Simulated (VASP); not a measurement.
Set up this calculation in VASP 6.6.1, as the native input.

```yaml
Task: single point
Functional: PBE
Potentials_or_basis: VASP PAW PBE potentials, release 64 (Cr_pv)
Cutoff: 520 eV
k_mesh: 17 × 17 × 9
Occupations: fermi-dirac, width 0.1 eV
Spin: no spin polarisation
Dipole_correction: no
Further_INCAR_settings: ALGO = Normal; EDIFF = 1e-07; NBANDS = 19
```

The structure of Cr lies in POSCAR:

```
Cr
1.0
    2.1583554948      0.0000000000      0.0000000000
   -1.0791777474      1.8691906889      0.0000000000
    0.0000000000      0.0000000000      3.5478566897
Cr
2
Direct
    0.3333333333      0.6666666667      0.2500000000
    0.6666666667      0.3333333333      0.7500000000
```

This cell differs from its parent crystal: volume scaled by 0.6.

One way to write it, as run:

INCAR

```
PREC = Accurate
ENCUT = 520
EDIFF = 1E-7
ISMEAR = -1
SIGMA = 0.1
LREAL = False
LASPH = True
NELM = 60
ALGO = Normal
ISIF = 2
LWAVE = False
LCHARG = False
GGA = PE
NBANDS = 19
```

KPOINTS

```
Automatic mesh
0
Gamma
  17 17 9
```

Potentials or basis: VASP PAW PBE potentials, release 64 (Cr_pv).

Command:

```bash
$ cat potpaw_PBE.64/Cr_pv/POTCAR > POTCAR
$ mpirun -np 1 vasp_std > vasp.out
```

It gave:

The pressure is 327.5 GPa and the band gap on the k mesh is zero (band 12 reaches 20.87 eV, above the bottom of band 13 at 17.92 eV).

Caveat: the run has no spin polarisation.

Wall time 16 s on 1 thread of Intel(R) Xeon(R) 6975P-C (Granite Rapids), with other jobs on the host, peak memory 0.15 GiB.
